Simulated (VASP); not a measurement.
**AcAgGe: relaxation of shape and atoms at fixed volume with PBEsol**

The system is AcAgGe.

```
Ac Ag Ge
1.0
     4.68272    0.00000    0.00000
    -2.34136    4.05536    0.00000
     0.00000    0.00000    4.64369
Ac Ag Ge
1 1 1
Direct
  0.00000 0.00000 0.00000
  0.66667 0.33333 0.50000
  0.33333 0.66667 0.50000
```

```json
{
 "Program": "VASP 6.6.1",
 "Task": "relaxation of shape and atoms at fixed volume",
 "Functional": "PBEsol",
 "Potentials or basis": "VASP PAW PBE potentials, release 64 (Ac, Ag, Ge_d)",
 "Cutoff": "500 eV",
 "k mesh": "6 × 6 × 4",
 "Occupations": "gaussian, width 0.05 eV",
 "Spin": "no spin polarisation",
 "Dipole correction": "no",
 "Further INCAR settings": "ALGO = Normal; EDIFF = 1e-07; IBRION = 2; EDIFFG = -0.04; NSW = 60; ISIF = 4"
}
```

- Pressure after relaxing: -7.7 GPa
- Band gap on the k mesh: zero (bands 18 and 19 overlap by 1.00 eV)

Final structure:
```cif
data_structure
_symmetry_space_group_name_H-M 'P 1'
_symmetry_Int_Tables_number 1
_cell_length_a 4.6827
_cell_length_b 4.6827
_cell_length_c 4.6437
_cell_angle_alpha 90.000
_cell_angle_beta 90.000
_cell_angle_gamma 120.000
_cell_volume 88.18
loop_
_atom_site_label
_atom_site_type_symbol
_atom_site_fract_x
_atom_site_fract_y
_atom_site_fract_z
_atom_site_occupancy
Ac1 Ac 0.00000 0.00000 0.00000 1
Ag1 Ag 0.66667 0.33333 0.50000 1
Ge1 Ge 0.33333 0.66667 0.50000 1
```

Levels at points of the mesh, in eV from the Fermi level:
```
           k point  band 14  band 15  band 16  band 17  band 18  band 19  band 20  band 21  band 22
(0.00, 0.00, 0.00)    -4.56    -4.56    -0.12    -0.12     0.06     0.18     0.27     3.39     3.43
(0.50, 0.00, 0.00)    -4.61    -4.52    -3.71    -0.42    -0.39     0.10     2.67     3.00     3.23
(0.00, 0.00, 0.50)    -4.60    -4.25    -3.43     0.97     0.97     1.81     1.81     1.95     1.97
(0.50, 0.00, 0.50)    -4.53    -4.18    -3.03    -1.42    -1.28     0.08     2.51     4.13     4.18
```

Run time: 82 s on 1 thread of Intel Xeon 8259CL, on a shared host, peak memory 0.25 GiB.

Caveat: the PAW data sets were made with another functional, which shifts forces and pressure a little; spin-orbit coupling is left out, which moves the levels of the heavy elements.
